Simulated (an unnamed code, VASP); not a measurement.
**Yb: VASP beside the unnamed code**

The input POSCAR:

```
Yb
1.0
    0.0000000000      2.6007719608      2.6007719608
    2.6007719608      0.0000000000      2.6007719608
    2.6007719608      2.6007719608      0.0000000000
Yb
1
Direct
    0.0000000000      0.0000000000      0.0000000000
```

INCAR.step1

```
PREC = Accurate ; ENCUT = 520
ISMEAR = -1 ; SIGMA = 0.05
LREAL = F ; LASPH = T
NELM = 150 ; ISPIN = 2
MAGMOM = 1 ; LMAXMIX = 6
NBANDS = 22 ; GGA = PE
ALGO = Normal ; EDIFF = 1E-4
LWAVE = T ; LCHARG = F
```

Contents of INCAR.step2:

```
PREC = Accurate ; ENCUT = 520
EDIFF = 1E-7 ; ISMEAR = -1
SIGMA = 0.05 ; LREAL = F
LASPH = T ; NELM = 150
ALGO = Normal ; ISIF = 2
LWAVE = F ; LCHARG = F
ISPIN = 2 ; MAGMOM = 1
LORBIT = 11 ; LMAXMIX = 6
METAGGA = R2SCAN ; LMIXTAU = T
NBANDS = 22 ; ISTART = 1
```

The input KPOINTS:

```
regular mesh
0
Gamma
  17 17 17
```

Input for the unnamed code:

```yaml
crystal:
  lattice:
    - [0.0, 2.6007719608, 2.6007719608]
    - [2.6007719608, 0.0, 2.6007719608]
    - [2.6007719608, 2.6007719608, 0.0]
  atoms:
    - { symbol: Yb, position: [0.0, 0.0, 0.0], spin: 1.0 }
hamiltonian:
  xc: r2scan
  pseudopotentials:
    kind: paw
    paw:
      Yb: "pseudopotentials/Yb.paw"
basis:
  ecutwfc: 500
  fft_grid_basis: typed
kpoints:
  mp_grid: { grid: [17, 17, 17], shift: [0, 0, 0] }
magnetization:
  spin_polarized: true
scf:
  occupations: { method: fermi_dirac, width: 0.05 }
```

Alike in both runs: task single point; functional r2SCAN; k mesh 17 × 17 × 17; occupations fermi-dirac, width 0.05 eV; collinear spin.

|  | VASP | unnamed code |
| --- | --- | --- |
| version | VASP 6.6.1 | unnamed code |
| potentials or method | VASP PAW PBE potentials, release 64 (Yb) | plane waves (500 eV) with PAW, scalar-relativistic |
| plane-wave cutoff (eV) | 520 | 500 |
| valence electrons in the cell | 24 | 24 |

|  | VASP | unnamed code | unnamed code less VASP |
| --- | --- | --- | --- |
| net moment per atom (μB) | 0.00 | 0.00 | 0.000 |

VASP's potentials were made for PBE, not for r2SCAN. The functional is the same, so the differences come from potentials, cutoffs and numerics. The unnamed code's warnings: given moment on shells, seeded moment not kept, stability check not made.

Spin-orbit coupling is off throughout.
